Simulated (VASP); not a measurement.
Ca, 1 atom in the cell. The structure is cubic, space group Fm-3m (No. 225). Conventional cell: a = 5.588 Å, b = 5.588 Å, c = 5.588 Å, α = 90.00°, β = 90.00°, γ = 90.00°. Within 5.2 Å of Ca (site symmetry m-3m) lie 12 Ca at 3.95 Å. 

| Item | Value |
| --- | --- |
| Program | VASP 6.6.1 |
| Task | relaxation of volume and atoms at fixed shape |
| Functional | PBEsol |
| Potentials or basis | VASP PAW PBE potentials, release 64 (Ca_sv) |
| Cutoff | 500 eV |
| k mesh | 7 × 7 × 7 |
| Occupations | fermi-dirac, width 0.05 eV |
| Spin | no spin polarisation |
| Dipole correction | no |
| Further INCAR settings | ALGO = Normal; EDIFF = 1e-07; IBRION = 2; EDIFFG = -0.02; NSW = 50; ISIF = 8 |

Potentials or basis: VASP PAW PBE potentials, release 64 (Ca_sv).

Run with:

```bash
$ cat potpaw_PBE.64/Ca_sv/POTCAR > POTCAR
$ mpirun -np 1 vasp_std > vasp.out
```

Hardware: 1 thread of Intel Xeon 8481C, with other jobs on the host.

Problem. Estimate the wall time of this run.

Solution. It took 21 s on 1 thread of Intel Xeon 8481C, with other jobs on the host, peak memory 0.17 GiB. Counts: scf iterations 33, k points 20, ion steps 3.
